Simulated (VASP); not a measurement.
Input of a VASP 6.6.1 run:

Contents of INCAR:

```
SYSTEM = Se
PREC = Accurate ; ENCUT = 500
EDIFF = 1E-8 ; ISMEAR = 0
SIGMA = 0.01 ; LREAL = .False.
LASPH = .True. ; NELM = 120
ALGO = Normal ; ISIF = 3
LWAVE = .False. ; LCHARG = .False.
GGA = PE ; NBANDS = 16
IBRION = 6 ; NFREE = 2
POTIM = 0.015 ; NSW = 1
GGA_COMPAT = .False.
```

The input KPOINTS:

```
Automatic mesh
0
Gamma
  5 5 4
  0 0 0
```

Contents of POSCAR:

```
Se
1.0
    4.3662000000      0.0000000000      0.0000000000
   -2.1831000000      3.7812401180      0.0000000000
    0.0000000000      0.0000000000      4.9536000000
Se
3
Direct
    0.7746000000      0.7746000000      0.0000000000
    0.0000000000      0.2254000000      0.6666666667
    0.2254000000      0.0000000000      0.3333333333
```

Potentials or basis: VASP PAW PBE potentials, release 64 (Se).

Launch:

```console
$ cat potpaw_PBE.64/Se/POTCAR > POTCAR
$ mpirun -np 1 vasp_std > vasp.out
```

(1) Estimate the Voigt bulk modulus.

(2) Predict the highest phonon frequency at Γ.

## Answers

(1) 24 GPa.

(2) 240 cm⁻¹.

Pressure term: the pressures along x, y and z are 2.3, 2.3 and 4.1 GPa, from OUTCAR's first "in kB" line. With IBRION = 6, VASP's tables follow a convention in which the nine constants of the upper-left block (C11, C12, …, C33) lack the cell's pressure, while stability, moduli and sound speeds follow from the slopes of stress against strain, which include it. So each of those nine had the mean of the pressures along its two axes added, and the others, such as C44, are unchanged. For a stress that isn't hydrostatic this is approximate, and the constants may still be off by about 1.8 GPa. That makes C11 20 GPa in place of 18, and the Voigt bulk modulus 24 GPa in place of 21.

Caveat: the cell is under stress, which shifts elastic constants.

Timing: the PBE elastic-constant run behind this (3 atoms in its input) needed 3.8 min on one MPI rank of Intel Xeon 6975P-C (Granite Rapids). The host was shared with other jobs, which can slow a run.
